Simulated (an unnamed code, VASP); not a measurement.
**Ge: VASP beside the unnamed code**

File POSCAR:

```
Ge
1.0
    0.0000000000      2.8994892500      2.8287700000
    2.8994892500      0.0000000000      2.8287700000
    2.8994892500      2.8994892500      0.0000000000
Ge
2
Direct
    0.5000000000      0.5000000000      0.5000000000
    0.7500000000      0.7500000000      0.7500000000
```

INCAR.step1

```
SYSTEM = Ge
ALGO = Normal ; EDIFF = 1E-4
ENCUT = 520 ; GGA = PE
ISMEAR = 0 ; LASPH = .True.
LCHARG = .False. ; LREAL = .False.
LWAVE = .True. ; NBANDS = 21
NELM = 100 ; PREC = Accurate
SIGMA = 0.05
```

Contents of INCAR.step2:

```
SYSTEM = Ge
ALGO = Normal ; EDIFF = 1E-6
ENCUT = 520 ; ISIF = 2
ISMEAR = 0 ; ISTART = 1
LASPH = .True. ; LCHARG = .False.
LMIXTAU = .True. ; LREAL = .False.
LWAVE = .False. ; METAGGA = R2SCAN
NBANDS = 21 ; NELM = 100
PREC = Accurate ; SIGMA = 0.05
```

KPOINTS

```
k-points
0
Gamma
  10 10 10
  0 0 0
```

Input for the unnamed code:

```yaml
crystal:
  lattice:
    - [0.0, 2.89948925, 2.82877]
    - [2.89948925, 0.0, 2.82877]
    - [2.89948925, 2.89948925, 0.0]
  atoms:
    - { symbol: Ge, position: [0.5, 0.5, 0.5] }
    - { symbol: Ge, position: [0.75, 0.75, 0.75] }
basis:
  ecutwfc: 500
kpoints:
  mp_grid: { grid: [10, 10, 10] }
hamiltonian:
  xc: r2scan
scf:
  occupations: { method: gaussian, width: 0.05 }
output:
  forces: true
  stress: true
  eigenvalues: true
```

Change from the starting cell: strain +0.025 along x and y, +0.000 along z, atoms carried along.

Alike in both runs: task single point; functional r2SCAN; k mesh 10 × 10 × 10; occupations gaussian, width 0.05 eV; no spin polarisation.

|  | VASP | unnamed code |
| --- | --- | --- |
| version | VASP 6.6.1 | unnamed code |
| potentials or method | VASP PAW PBE potentials, release 64 (Ge_d) | scalar-relativistic, plane waves, PAW |
| plane-wave cutoff (eV) | 520 | 500 |
| valence electrons in the cell | 28 | 28 |

```tsv
	VASP	unnamed code	unnamed code less VASP
gap on the k mesh at the Fermi level (eV)	0.19	0.16	-0.028
least direct gap on the mesh (eV)	0.19	0.16	-0.028
pressure (GPa)	-2.5	-2.6	-0.05
traceless stress, the component that is largest in VASP (GPa)	1.21	1.23	+0.015
```

VASP's potentials were made for PBE, not for r2SCAN.

Time and hardware:

|  | VASP | unnamed code |
| --- | --- | --- |
| wall time | not given | 4.5 s |
| run on | 1 core | 1 thread |
| processor | AMD EPYC 9R45 (Zen 5) | Intel Xeon 6975P-C (Granite Rapids) |
| launch command | `mpirun -np 1 vasp_std > vasp.out` | `dft run input.yaml --threads 1 --pin off --max-ram 2560MiB --backend cpu --events-out ev --progress --plain --runs-dir out` |

Each run was timed once on a host shared with other jobs, which can slow it. A run may also have computed things that aren't shown. The unnamed code was a development build.
